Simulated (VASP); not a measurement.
# WSe2 (Cm) in VASP: further runs

The runs below take WSe2 through single point, with PBE.

All numbers are computed with VASP 6.6.1; they aren't measurements. Logs are shortened: lines on timing, memory, paths and dates and some standing lists are left out, and cuts for length are marked.

## 1. The cell of the first run

It takes space group Cm (No. 8, monoclinic). The conventional cell has a = 5.752 Å, b = 3.321 Å, c = 15.444 Å, α = 90.00°, β = 98.93°, γ = 90.00°. Within 2.3 Å of W (site symmetry m) lie 1 Se at 1.75 Å. Within 3.4 Å of W (site symmetry m) lie 6 Se at 2.55 Å and 6 W at 3.32 Å. Within 3.4 Å of Se (site symmetry m) lie 3 W at 2.55 Å and 7 Se at 3.32 to 3.36 Å. Se (site symmetry m) has 1 W at 1.75 Å within 2.3 Å. Within 3.4 Å of Se (site symmetry m) lie 3 W at 2.55 Å and 7 Se at 3.32 to 3.36 Å. Within 3.4 Å of Se (site symmetry m) lie 3 W at 2.55 Å and 6 Se at 3.32 Å.

## 2. Single point, PBE (the part above a cut slid along it)

Input file INCAR:

```
SYSTEM = WSe2
ALGO = Normal ; EDIFF = 1E-7
ENCUT = 520 ; GGA = PE
ISIF = 2 ; ISMEAR = 0
LASPH = .TRUE. ; LCHARG = .FALSE.
LREAL = .FALSE. ; LWAVE = .FALSE.
NBANDS = 35 ; NELM = 100
PREC = Accurate ; SIGMA = 0.05
```

Input file KPOINTS:

```
k-points
0
G
  9 9 2
  0 0 0
```

Input file POSCAR:

```
WSe2
1.0
   -3.3206937274      0.0000000000      0.0000000000
   -1.6603468637     -2.8758051261      0.0000000000
   -2.0755996143     -1.1983479960     15.2573262715
W Se
2 4
Direct
    0.3104148333      0.3104148333      0.0550000000
    0.4353981667      0.4353981667      0.5550000000
    0.1478935312      0.1478935312      0.4450199235
    0.2728768645      0.2728768645      0.9450199235
    0.0562361355      0.0562361355      0.6649800765
    0.5979194688      0.5979194688      0.1649800765
```

Potentials or basis: VASP PAW PBE potentials, release 64 (W_sv, Se).

Command:

```console
cat potpaw_PBE.64/W_sv/POTCAR potpaw_PBE.64/Se/POTCAR > POTCAR
mpirun -np 1 vasp_std > vasp.out
```

OUTCAR:

```text
SYSTEM = WSe2
   EDIFF = 1E-7
   ENCUT = 520
   GGA = PE
   ISIF = 2
   ISMEAR = 0
   LASPH = .TRUE.
   LREAL = .FALSE.
   NELM = 100
   PREC = Accurate

 ion  position               nearest neighbor table
   1  0.310  0.310  0.055-   4 1.75   6 2.55   6 2.55   6 2.55
   2  0.435  0.435  0.555-   3 2.55   3 2.55   5 2.55   5 2.55   5 2.55   3 2.55
   3  0.148  0.148  0.445-   2 2.55   2 2.55   2 2.55
   4  0.273  0.273  0.945-   1 1.75
   5  0.056  0.056  0.665-   2 2.55   2 2.55   2 2.55
   6  0.598  0.598  0.165-   1 2.55   1 2.55   1 2.55

  LATTYP: Found a base centered monoclinic cell.
 ALAT       =     5.7516102522
 B/A-ratio  =     0.5773502692
 C/A-ratio  =     2.6852343710
 COS(beta)  =    -0.1551819850

  Lattice vectors:

 A1 = (   3.3206937274,   0.0000000000,   0.0000000000)
 A2 = (   1.6603468637,   2.8758051261,   0.0000000000)
 A3 = (  -2.0755996143,  -1.1983479960,  15.2573262715)

Analysis of symmetry for initial positions (statically):
=====================================================================
 Subroutine PRICEL returns:
 Original cell was already a primitive cell.

 Routine SETGRP: Setting up the symmetry group for a
 base centered monoclinic supercell.

 Subroutine GETGRP returns: Found  2 space group operations
 (whereof  2 operations were pure point group operations)
 out of a pool of  4 trial point group operations.

The static configuration has the point symmetry C_1h.

Analysis of symmetry for dynamics (positions and initial velocities):
=====================================================================
 Subroutine PRICEL returns:
 Original cell was already a primitive cell.

 Routine SETGRP: Setting up the symmetry group for a
 base centered monoclinic supercell.

 Subroutine GETGRP returns: Found  2 space group operations
 (whereof  2 operations were pure point group operations)
 out of a pool of  4 trial point group operations.

The dynamic configuration has the point symmetry C_1h.

 Subroutine INISYM returns: Found  2 space group operations
 (whereof  2 operations are pure point group operations),
 and found     1 'primitive' translations

----------------------------------------------------------------------------------------

                                     Primitive cell

  volume of cell :     145.7024

  direct lattice vectors                    reciprocal lattice vectors
    -3.320693727  0.000000000  0.000000000    -0.301141894  0.173864354 -0.027311469
    -1.660346864 -2.875805126  0.000000000     0.000000000 -0.347728708 -0.027311469
    -2.075599614 -1.198347996 15.257326272     0.000000000  0.000000000  0.065542283

  length of vectors
     3.320693727  3.320693727 15.444421538     0.348799614  0.348799614  0.065542283

  position of ions in fractional coordinates (direct lattice)
     0.310414833  0.310414833  0.055000000
     0.435398167  0.435398167  0.555000000
     0.147893531  0.147893531  0.445019923
     0.272876864  0.272876864  0.945019923
     0.056236136  0.056236136  0.664980077
     0.597919469  0.597919469  0.164980077

  ion indices of the primitive-cell ions
   primitive index   ion index
                 1           1
                 2           2
                 3           3
                 4           4
                 5           5
                 6           6

----------------------------------------------------------------------------------------

 KPOINTS: k-points

Automatic generation of k-mesh.
 Grid dimensions read from file:
 generate k-points for:    9    9    2

 Generating k-lattice:

  Cartesian coordinates                     Fractional coordinates (reciprocal lattice)
    -0.033460210  0.019318262 -0.003034608     0.111111111  0.000000000  0.000000000
     0.000000000 -0.038636523 -0.003034608     0.000000000  0.111111111  0.000000000
     0.000000000  0.000000000  0.032771142     0.000000000  0.000000000  0.500000000

  Length of vectors
     0.038755513  0.038755513  0.032771142

  Shift w.r.t. Gamma in fractional coordinates (k-lattice)
     0.000000000  0.000000000  0.000000000

 Subroutine IBZKPT returns following result:
 ===========================================

 Found     50 irreducible k-points:

 Following reciprocal coordinates:
            Coordinates               Weight
  0.000000  0.000000  0.000000      1.000000
  0.111111  0.000000  0.000000      4.000000
  0.222222  0.000000 -0.000000      4.000000
  0.333333  0.000000  0.000000      4.000000
  0.444444  0.000000 -0.000000      4.000000
  0.111111  0.111111  0.000000      2.000000
[... 16 lines left out ...]
 -0.333333  0.333333 -0.000000      2.000000
  0.444444  0.444444 -0.000000      2.000000
 [... further k-points ...]
   k-points           NKPTS =     50   k-points in BZ     NKDIM =     50   number of bands    NBANDS=     35
   number of dos      NEDOS =    301   number of ions     NIONS =      6
   total plane-waves  NPLWV =  94080
   dimension x,y,z NGX =    28 NGY =   28 NGZ =  120
   dimension x,y,z NGXF=    56 NGYF=   56 NGZF=  240
   ions per type =               2   4
   NGX,Y,Z   is equivalent  to a cutoff of  14.02, 14.02, 12.92 a.u.
   NGXF,Y,Z  is equivalent  to a cutoff of  28.04, 28.04, 25.83 a.u.
 SYSTEM =  WSe2
   PREC   = accura    normal or accurate (medium, high low for compatibility)
   ISTART =      0    job   : 0-new  1-cont  2-samecut
   ICHARG =      2    charge: 1-file 2-atom 10-const
   ISPIN  =      1    spin polarized calculation?
   LNONCOLLINEAR =      F non collinear calculations
   LSORBIT =      F    spin-orbit coupling
   LASPH  =      T    aspherical Exc in radial PAW
   ENCUT  =  520.0 eV  38.22 Ry    6.18 a.u.   6.17  6.17 28.72*2*pi/ulx,y,z
   NELM   =    100;   NELMIN=  2; NELMDL= -5     # of ELM steps
   EDIFF  = 0.1E-06   stopping-criterion for ELM
   LREAL  =      F    real-space projection
   EDIFFG = 0.1E-05   stopping-criterion for IOM
   NSW    =      0    number of steps for IOM
   IBRION =     -1    ionic relax: 0-MD 1-quasi-New 2-CG
   NFREE  =      0    steps in history (QN), initial steepest desc. (CG)
   ISIF   =      2    stress and relaxation
   ISYM   =      2    0-nonsym 1-usesym 2-fastsym
   POTIM  = 0.5000    time-step for ionic-motion
   TEBEG  =    0.0;   TEEND  =   0.0 temperature during run
   PSTRESS=    0.0 pullay stress
   NELECT =      52.0000    total number of electrons
   NUPDOWN=      -1.0000    fix difference up-down
   EMIN   =  10.00;   EMAX   =-10.00  energy-range for DOS
   EFERMI =   0.00;   METHOD = LEGACY
   ISMEAR =     0;   SIGMA  =   0.05  broadening in eV -4-tet -1-fermi 0-gaus
   EFERMI_NEDOS =   21; number of points for ismear=-14 and -15
   IALGO  =     38    algorithm
   IMIX   =      4    mixing-type and parameters
     AMIX     =   0.40;   BMIX     =  1.00
     AMIX_MAG =   1.60;   BMIX_MAG =  1.00
  volume/ion in A,a.u.               =      24.28       163.87
  Fermi-wavevector in a.u.,A,eV,Ry     =   1.161236  2.194417 18.347025  1.348468
  Thomas-Fermi vector in A             =   2.297810
   LORBIT       =      0    0 simple, 1 ext, 2 COOP (PROOUT), +10 PAW based schemes
   GGA     = PE    functional components
   LHFCALC =     F    Hartree Fock is set to
   AEXX    =    0.0000 exact exchange contribution
   IVDW    =     0    specifies the selected vdW correction
   LEPSILON=     F    determine dielectric tensor
   LRPA    =     F    only Hartree local field effects (RPA)
 non-spin polarized calculation
 Gauss-broadening in eV      SIGMA  =   0.05
  energy-cutoff  :      520.00
  volume of cell :      145.70
 maximum number of plane-waves:      3940
 NGX is ok and might be reduce to    28

 number of electron      51.9999999 magnetization

 Free energy of the ion-electron system (eV)
  ---------------------------------------------------
  ext. energy  EPLUGINS =         0.00000000
  ---------------------------------------------------
  free energy    TOTEN  =       -33.49770638 eV

  energy without entropy =      -33.49770638  energy(sigma->0) =      -33.49770638

 E-fermi :   4.8435     XC(G=0):  -9.4723

 val. band max:        4.5749863493   @ k =  -0.1111   0.1111   0.0000
 cond. band min:       5.1547772917   @ k =   0.2222   0.2222   0.5000
 fundamental gap:      0.5797909424
 Fermi energy:         4.8435446170

 k-point     1 :       0.0000    0.0000    0.0000
  band No.  band energies     occupation
      1     -69.9568      2.00000
      2     -69.6334      2.00000
      3     -35.2716      2.00000
      4     -34.1763      2.00000
      5     -34.0742      2.00000
      6     -34.0741      2.00000
[... 27 lines left out ...]
     34       8.2363      0.00000
     35       8.7731      0.00000

 k-point     2 :       0.1111    0.0000    0.0000
  band No.  band energies     occupation
      1     -69.9558      2.00000
      2     -69.6323      2.00000
      3     -35.2688      2.00000
      4     -34.1717      2.00000
      5     -34.0988      2.00000
      6     -34.0800      2.00000
[... 27 lines left out ...]
     34       8.2561      0.00000
     35       9.4521      0.00000

 k-point     3 :       0.2222    0.0000   -0.0000
  band No.  band energies     occupation
      1     -69.9532      2.00000
      2     -69.6298      2.00000
      3     -35.2618      2.00000
      4     -34.1607      2.00000
      5     -34.1599      2.00000
      6     -34.0946      2.00000
[... 27 lines left out ...]
     34       8.1544      0.00000
     35      10.1029      0.00000

 k-point     4 :       0.3333    0.0000    0.0000
  band No.  band energies     occupation
      1     -69.9502      2.00000
      2     -69.6268      2.00000
      3     -35.2540      2.00000
      4     -34.2302      2.00000
      5     -34.1465      2.00000
      6     -34.1112      2.00000
[... 27 lines left out ...]
     34       8.2765      0.00000
     35      10.0545      0.00000

 k-point     5 :       0.4444    0.0000   -0.0000
  band No.  band energies     occupation
      1     -69.9482      2.00000
      2     -69.6249      2.00000
      3     -35.2491      2.00000
      4     -34.2751      2.00000
      5     -34.1377      2.00000
      6     -34.1221      2.00000
[... 638 lines left out ...]
 k-point    22 :      -0.4444    0.3333    0.0000
  band No.  band energies     occupation
      1     -69.9474      2.00000
      2     -69.6240      2.00000
      3     -35.2523      2.00000
      4     -34.2506      2.00000
      5     -34.1719      2.00000
      6     -34.1338      2.00000
[... 27 lines left out ...]
     34       8.6678      0.00000
     35       9.6231      0.00000

 k-point    23 :      -0.3333    0.3333   -0.0000
  band No.  band energies     occupation
      1     -69.9469      2.00000
      2     -69.6235      2.00000
      3     -35.2485      2.00000
      4     -34.2295      2.00000
      5     -34.2081      2.00000
      6     -34.1315      2.00000
[... 27 lines left out ...]
     34       8.9510      0.00000
     35       9.8862      0.00000

 k-point    24 :       0.4444    0.4444   -0.0000
  band No.  band energies     occupation
      1     -69.9482      2.00000
      2     -69.6248      2.00000
      3     -35.2573      2.00000
      4     -34.2752      2.00000
      5     -34.1377      2.00000
      6     -34.1220      2.00000
[... 27 lines left out ...]
     34       8.7498      0.00000
     35       8.7503      0.00000

 [... further k-points ...]

------------------------ aborting loop because EDIFF is reached ----------------------------------------

  FORCE on cell =-STRESS in cart. coord.  units (eV):
  Direction    XX          YY          ZZ          XY          YZ          ZX
  --------------------------------------------------------------------------------------
  -------------------------------------------------------------------------------------
  Total        6.1476180      2.8008907     65.8642368      2.8983508     -9.1548968    -15.8567478
  in kB       67.6006302     30.7992424    724.2583941     31.8709368   -100.6693642   -174.3644692
  external PRESSURE =     274.2194222 kB  Pullay stress =       0.0000000 kB

 VOLUME and BASIS-vectors are now :
 -----------------------------------------------------------------------------
  energy-cutoff  :      520.00
  volume of cell :      145.70
      direct lattice vectors                 reciprocal lattice vectors
    -3.320693727  0.000000000  0.000000000    -0.301141894  0.173864354 -0.027311469
    -1.660346864 -2.875805126  0.000000000     0.000000000 -0.347728708 -0.027311469
    -2.075599614 -1.198347996 15.257326272     0.000000000  0.000000000  0.065542283

 POSITION                                       TOTAL-FORCE (eV/Angst)
 -----------------------------------------------------------------------------------
     -1.66035     -0.95860      0.83915        -8.136288     -4.697488     37.702814
     -3.32069     -1.91720      8.46782         0.000601      0.000347      0.004221
     -1.66035     -0.95860      6.78981        -0.000015     -0.000009     -0.056118
     -3.32069     -1.91720     14.41848         8.788775      5.074201    -38.440818
     -1.66035     -0.95860     10.14582         0.000736      0.000425      0.048643
     -3.32069     -1.91720      2.51715        -0.653809     -0.377477      0.741258
 -----------------------------------------------------------------------------------
    total drift:                               -0.000180     -0.000104      0.000223

  FREE ENERGIE OF THE ION-ELECTRON SYSTEM (eV)
  ---------------------------------------------------
  free  energy   TOTEN  =       -33.4977063828 eV

  energy  without entropy=      -33.4977063828  energy(sigma->0) =      -33.49770638
```

Wall time 10 min (1 thread of Intel Xeon Platinum 8259CL at 2.50GHz (Skylake/Cascade Lake), shared host); peak memory 0.4 GiB.

What came out:

```
Free energy            : -33.4977 eV
Pressure               : 27.4 GPa
Largest force          : 39.758 eV/Å
Band gap on the k mesh : 0.58 eV (least direct gap 0.74 eV)
```

Forces in eV/Å, atoms in the order of the input:
```
W    -8.136  -4.697  37.703
W     0.001   0.000   0.004
Se    0.000   0.000  -0.056
Se    8.789   5.074 -38.441
Se    0.001   0.000   0.049
Se   -0.654  -0.377   0.741
```

Stress tensor (GPa, compression positive):
```
  6.76   3.19 -17.44
  3.19   3.08 -10.07
-17.44 -10.07  72.43
```

Caveat: the cell differs from its parent crystal (the part above a cut slid along it); atoms lie so close that the PAW spheres overlap strongly, which falsifies energies and pressures; the stress differs along the axes, from 3 to 72 GPa; spin-orbit coupling is left out, which moves the levels of the heavy elements; this functional lacks dispersion, which binds layers or chains, so the pressure and a relaxed spacing across them are unreliable; forces of over 1 eV/Å act on the atoms, so gaps and moduli don't describe the material at rest. A k mesh can miss the band edges.

## 3. Single point, PBE (the part above a cut slid along it)

Input file INCAR:

```
ALGO     = Normal         # electronic algorithm
EDIFF    = 1E-7           # SCF threshold, eV
ENCUT    = 520            # plane-wave cutoff, eV
GGA      = PE             # functional
ISIF     = 2              # what is computed and relaxed
ISMEAR   = 0              # smearing method
LASPH    = True           # aspherical terms in the spheres
LCHARG   = True           # write CHGCAR
LELF     = True           # ELF
LREAL    = False          # projectors in reciprocal space
LVHAR    = True         
LWAVE    = False          # write WAVECAR
NBANDS   = 35             # bands
NELM     = 60             # most SCF steps
PREC     = Accurate       # precision mode
SIGMA    = 0.05           # smearing width, eV
```

Input file KPOINTS:

```
k-points
0
Gamma
  9 9 2
```

Input file POSCAR:

```
WSe2
1.0
   -3.3206937274      0.0000000000      0.0000000000
   -1.6603468637     -2.8758051261      0.0000000000
   -4.5661199098     -2.6362505591     15.2573262715
W Se
2 4
Direct
    0.2829148333      0.2829148333      0.0550000000
    0.1578981667      0.1578981667      0.5550000000
   -0.0746164305     -0.0746164305      0.4450199235
   -0.1996330972     -0.1996330972      0.9450199235
   -0.2762539028     -0.2762539028      0.6649800765
    0.5154294305      0.5154294305      0.1649800765
```

Potentials or basis: VASP PAW PBE potentials, release 64 (W_sv, Se).

Command:

```console
cat potpaw_PBE.64/W_sv/POTCAR potpaw_PBE.64/Se/POTCAR > POTCAR
mpirun -np 1 vasp_std > vasp.out
```

It took 8.7 min on 1 thread of Intel Xeon Platinum 8259CL at 2.50GHz (Skylake/Cascade Lake), shared host; peak memory 0.41 GiB.

The run converged. Its results:

- Free energy: -42.4940 eV
- Pressure: 2.0 GPa
- Largest force: 3.368 eV/Å
- Band gap on the k mesh: 1.20 eV (least direct gap 1.32 eV)

Forces in eV/Å, atoms in the order of the input:
```
W   -2.595 -1.499  1.537
W    0.001  0.000  0.000
Se   0.000  0.000 -0.049
Se   2.309  1.333 -1.675
Se   0.000  0.000  0.050
Se   0.286  0.165  0.137
```

Stress tensor (GPa, compression positive):
```
 0.34 -1.59 -3.74
-1.59  2.17 -2.16
-3.74 -2.16  3.50
```

Levels at points of the mesh, in eV from the valence-band top:
| k point | band 23 | band 24 | band 25 | band 26 | band 27 | band 28 | band 29 | band 30 |
| --- | --- | --- | --- | --- | --- | --- | --- | --- |
| (0.00, 0.00, 0.00) | -1.39 | -0.85 | -0.41 | -0.12 | 1.20 | 2.29 | 2.74 | 2.74 |
| (0.00, 0.00, 0.50) | -1.39 | -0.72 | -0.42 | -0.14 | 1.20 | 2.29 | 2.74 | 2.74 |

Caveat: the cell differs from its parent crystal (the part above a cut slid along it); spin-orbit coupling is left out, which moves the levels of the heavy elements; this functional lacks dispersion, which binds layers or chains, so the pressure and a relaxed spacing across them are unreliable; forces of over 1 eV/Å act on the atoms, so gaps and moduli don't describe the material at rest.
